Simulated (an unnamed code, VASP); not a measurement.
## One calculation of HgTe, two programs

```xyz
6
Lattice="4.6761 0.0000 0.0000 -2.3380 4.0496 0.0000 0.0000 0.0000 10.3836" Properties=species:S:1:pos:R:3 pbc="T T T"
Hg    0.7222    1.2508    0.0000
Hg   -1.6159    2.7988    6.9224
Hg    3.2318    0.0000    3.4612
Te    1.1430    1.9797    5.1918
Te   -1.1951    2.0699    1.7306
Te    2.3902    0.0000    8.6530
```

Alike in both runs: functional r2SCAN; k mesh 6 × 6 × 4; occupations gaussian, width 0.02 eV; no spin polarisation.

The unnamed code relaxed the structure, and its values are those at the end. VASP's run is a single point on that final structure, the one shown.

|  | VASP | unnamed code |
| --- | --- | --- |
| version | VASP 6.6.1 | unnamed code |
| potentials or method | VASP PAW PBE potentials, release 64 (Hg, Te), cutoff 520 eV | scalar-relativistic, plane waves, PAW |
| valence electrons in the cell | 54 | 108 |

The unnamed code gave:

| Quantity | Value |
| --- | --- |
| gap on the k mesh at the Fermi level (eV) | 0.96 |
| least direct gap on the mesh (eV) | 1.13 |
| pressure (GPa) | 0.0 |
| rms of the force components (eV/Å) | 0.001 |

**Question.** Which values does VASP return?

**Answer.** gap on the k mesh at the Fermi level (eV): 0.94; least direct gap on the mesh (eV): 1.11; pressure (GPa): 0.1; rms of the force components (eV/Å): 0.014.

VASP's potentials were made for PBE, not for r2SCAN. VASP's potentials hold 54 valence electrons a cell and the unnamed code's 108, so a difference there can come from the potentials and not from the codes.

Neither program's run includes spin-orbit coupling.

Run times:

|  | unnamed code | VASP |
| --- | --- | --- |
| wall time | 177 s | not given |
| run on | 1 thread | 1 core |
| processor | Intel Xeon 6975P-C (Granite Rapids) | Intel Xeon Platinum 8259CL (Skylake/Cascade Lake) |
| launch command | `dft run input.yaml --threads 1 --pin off --max-ram 2560MiB --backend cpu --events-out ev --progress --plain --runs-dir out` | `mpirun -np 1 vasp_std > vasp.out` |

Each run was timed once on a host shared with other jobs, which can slow it. The unnamed code's time covers its whole relaxation, of 7 steps. The unnamed code was a development build.
